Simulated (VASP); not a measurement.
Input of a VASP 6.6.1 run:

Contents of INCAR:

```
SYSTEM = Te
PREC = Accurate ; ENCUT = 600
EDIFF = 1E-6 ; ISMEAR = -1
SIGMA = 0.1 ; LREAL = .FALSE.
LASPH = .TRUE. ; NELM = 60
ALGO = Normal ; ISIF = 3
LWAVE = .FALSE. ; LCHARG = .FALSE.
GGA = CA ; IBRION = 2
NSW = 80 ; EDIFFG = -0.01
```

KPOINTS

```
regular mesh
0
G
  7 7 9
  0 0 0
```

The input POSCAR:

```
Te
1.0
    5.4620799878      0.0000000000      0.0000000000
   -2.7310399939      4.7303000269      0.0000000000
    0.0000000000      0.0000000000      3.3482550325
Te
3
Direct
    0.0000000000      0.0000000000      0.0000000000
    0.3333333333      0.6666666667      0.5000000000
    0.6666666667      0.3333333333      0.5000000000
```

Potentials or basis: VASP PAW LDA potentials, release 64 (Te).

The run is started by

```sh
$ cat potpaw_LDA.64/Te/POTCAR > POTCAR
$ mpirun -np 1 vasp_std > vasp.out
```

**Question.** Estimate the relaxed volume.

**Answer.** 27.07 Å³/atom.

**Question.** What does it give for the relaxed cell?

**Answer.** a = 5.391 Å, b = 5.391 Å, c = 3.227 Å, α = 90.00°, β = 90.00°, γ = 120.00°.

Final structure:
```
CELL_PARAMETERS angstrom
5.39146 0.00000 0.00000
-2.69573 4.66914 0.00000
0.00000 0.00000 3.22656
ATOMIC_POSITIONS crystal
Te 0.00000 0.00000 0.00000
Te 0.33333 0.66667 0.50000
Te 0.66667 0.33333 0.50000
```

The LDA cell relaxation behind this (3 atoms in its input) took 2.2 min of wall time on one MPI rank of Intel Xeon 6975P-C (Granite Rapids). The host was shared, so the time is rough.
